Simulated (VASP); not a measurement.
Here is a VASP 6.6.1 calculation.

The input INCAR:

```
SYSTEM = Al2O3
PREC     = Accurate       ! precision mode
ENCUT    = 600            ! plane-wave cutoff, eV
EDIFF    = 1E-6           ! SCF threshold, eV
ISMEAR   = 0              ! smearing method
SIGMA    = 0.05           ! smearing width, eV
LREAL    = .FALSE.        ! projectors in reciprocal space
LASPH    = .TRUE.         ! aspherical terms in the spheres
NELM     = 120            ! most SCF steps
ALGO     = Normal         ! electronic algorithm
ISIF     = 2              ! what is computed and relaxed
LWAVE    = .FALSE.        ! write WAVECAR
LCHARG   = .FALSE.        ! write CHGCAR
GGA      = PS             ! functional
NBANDS   = 20             ! bands
GGA_COMPAT= .FALSE.
```

Contents of KPOINTS:

```
Automatic mesh
0
G
  9 9 9
  0 0 0
```

POSCAR

```
Al2O3
1.0
    1.5503745204      0.8951091467      5.4613492854
   -1.5503745204      0.8951091467      5.4613492854
    0.0000000000     -1.7902182934      5.4613492854
Al O
2 3
Direct
    0.7949996492      0.7949996492      0.7949996492
    0.3067220637      0.3067220637      0.3067220637
    0.9717869623      0.9717869623      0.9717869623
    0.4178883852      0.4178883852      0.4178883852
    0.1935353343      0.1935353343      0.1935353343
```

Potentials or basis: VASP PAW PBE potentials, release 64 (Al, O).

Command:

```console
$ cat potpaw_PBE.64/Al/POTCAR potpaw_PBE.64/O/POTCAR > POTCAR
$ mpirun -np 1 vasp_std > vasp.out
```

Question: Predict the pressure.

Answer: 0.4 GPa.

Question: Estimate the band gap on the k mesh.

Answer: 3.35 eV.

Forces on the atoms (eV/Å):
```
Al   0.000  0.000  3.865
Al   0.000  0.000 -2.279
O    0.000  0.000  0.853
O    0.000  0.000 -0.645
O    0.000  0.000 -1.793
```

Caveat: the stress differs along the axes, from -8 to 18 GPa; the PAW data sets were made with another functional, which shifts forces and pressure a little. A k mesh can miss the band edges.

Cost: the PBEsol single point behind this (5 atoms in its input) needed 4.5 min of wall time on one MPI rank of Intel Xeon 8259CL. The host was shared with other jobs, which can slow a run.
